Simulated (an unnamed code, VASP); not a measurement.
Given: the input of a run of the unnamed code on VO2.

input.yaml

```yaml
crystal:
  lattice:
    - [4.5072020454, 0.0, 0.0]
    - [0.0, 4.5072020454, 0.0]
    - [0.0, 0.0, 3.04445]
  atoms:
    - { symbol: V, position: [0.5, 0.5, 0.5], spin: 2.0 }
    - { symbol: V, position: [0.0, 0.0, 0.0], spin: 2.0 }
    - { symbol: O, position: [0.200358, 0.799642, 0.5] }
    - { symbol: O, position: [0.799642, 0.200358, 0.5] }
    - { symbol: O, position: [0.700358, 0.700358, 0.0] }
    - { symbol: O, position: [0.299642, 0.299642, 0.0] }
hamiltonian:
  xc: pbe
  pseudopotentials: { kind: paw }
magnetization:
  spin_polarized: true
kpoints:
  mp_grid: { grid: [6, 6, 9] }
scf:
  occupations: { method: fermi_dirac, width: 0.05 }
output:
  forces: true
  stress: true
relax:
  f_tol: 0.01
  max_steps: 40
  cell: { stress_tol: 0.05 }
```

Potentials or basis: unnamed-code PAW.

The run is started by

```bash
$ dft run input.yaml --threads 2 --pin off --max-ram 5632MiB --backend cpu --events-out ev --progress --plain --runs-dir out
```

Q: Set up the same calculation for VASP 6.6.1. Potentials there: VASP PAW PBE potentials, release 64 (V_sv, O).

A: As run (the cutoff follows the program's own potentials):

The input INCAR:

```
SYSTEM = VO2
ALGO = Normal
EDIFF = 1E-7
EDIFFG = -0.01
ENCUT = 600
GGA = PE
GGA_COMPAT = .False.
IBRION = 2
ISIF = 3
ISMEAR = -1
ISPIN = 2
LASPH = .True.
LCHARG = .False.
LMAXMIX = 4
LORBIT = 11
LREAL = .False.
LWAVE = .False.
MAGMOM = 2 2 0 0 0 0
NELM = 200
NELMIN = 4
NSW = 60
PREC = Accurate
SIGMA = 0.05
```

File KPOINTS:

```
k-points
0
Gamma
  6 6 9
  0 0 0
```

Contents of POSCAR:

```
VO2
1.0
    4.5072020454      0.0000000000      0.0000000000
    0.0000000000      4.5072020454      0.0000000000
    0.0000000000      0.0000000000      3.0444500000
V O
2 4
Direct
    0.5000000000      0.5000000000      0.5000000000
    0.0000000000      0.0000000000      0.0000000000
    0.2003580000      0.7996420000      0.5000000000
    0.7996420000      0.2003580000      0.5000000000
    0.7003580000      0.7003580000      0.0000000000
    0.2996420000      0.2996420000      0.0000000000
```

Potentials or basis: VASP PAW PBE potentials, release 64 (V_sv, O).

Command:

```console
$ cat potpaw_PBE.64/V_sv/POTCAR potpaw_PBE.64/O/POTCAR > POTCAR
$ mpirun -np 1 vasp_std > vasp.out
```

Both were run:

|  | VASP | unnamed code | unnamed code less VASP |
| --- | --- | --- | --- |
| net moment per atom (μB) | 0.33 | 0.33 | 0.000 |
| size of the moment on the site where the two differ most (μB) | 1.05 | 0.83 | -0.218 |
| relaxed volume (Å³/atom) | 9.96 | 9.94 | -0.024 |
| relaxed length of the cell vector where the two differ most in proportion (Å) | 2.842 | 2.838 | -0.0042 |

Site moments also hang on the region over which each program counts them.

Noted on the unnamed code's run: the plane-wave basis is chosen anew once the cell has moved, so the energies of steps on either side of that aren't comparable.

Run times:

- unnamed code: 108 s of wall time on 2 threads of an Intel Xeon at 2.5 GHz (Skylake/Cascade Lake), started by `dft run input.yaml --threads 2 --pin off --max-ram 5632MiB --backend cpu --events-out ev --progress --plain --runs-dir out`.

Each time is that of a single run on a host shared with other jobs, which can slow it. The unnamed code's time covers its whole relaxation, of 9 steps. The unnamed code was a development build.
